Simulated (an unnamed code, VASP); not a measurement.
## NaI in VASP and in the unnamed code

```
Na I
1.0
    -0.09043    3.22963    3.22963
     3.22963   -0.09043    3.22963
     3.13920    3.13920    0.00000
Na I
1 1
Cartesian
  0.0000 0.0000 0.0000
  3.1392 3.1392 3.2296
```

Change from the starting cell: shear_xy strain -5.6%.

Alike in both runs: task single point; functional PBE; k mesh 8 × 8 × 8; occupations fermi-dirac, width 0.02 eV; no spin polarisation.

```csv
,VASP,unnamed code
version,VASP 6.6.1,unnamed code
potentials or method,"VASP PAW PBE potentials, release 64 (Na_pv, I)","plane waves, PAW"
plane-wave cutoff (eV),520,420
valence electrons in the cell,14,26
```

```csv
,VASP,unnamed code,unnamed code less VASP
gap on the k mesh at the Fermi level (eV),3.52,3.52,+0.003
pressure (GPa),0.6,0.5,-0.01
"traceless stress, the component that is largest in VASP (GPa)",0.41,0.41,+0.002
```

VASP's potentials hold 14 valence electrons a cell and the unnamed code's 26, so a difference there can come from the potentials and not from the codes.

Spin-orbit coupling is off throughout.

Time and hardware:

- unnamed code: 1.9 s of wall time on 4 threads of an Arm Neoverse V2, started by `dft run input.yaml --threads 4 --pin off --max-ram 5529MiB --backend cpu --events-out ev --progress --plain --runs-dir out`.

Each run was timed once on a host shared with other jobs, which can slow it. A time includes anything else that the run computed. The unnamed code was a development build.
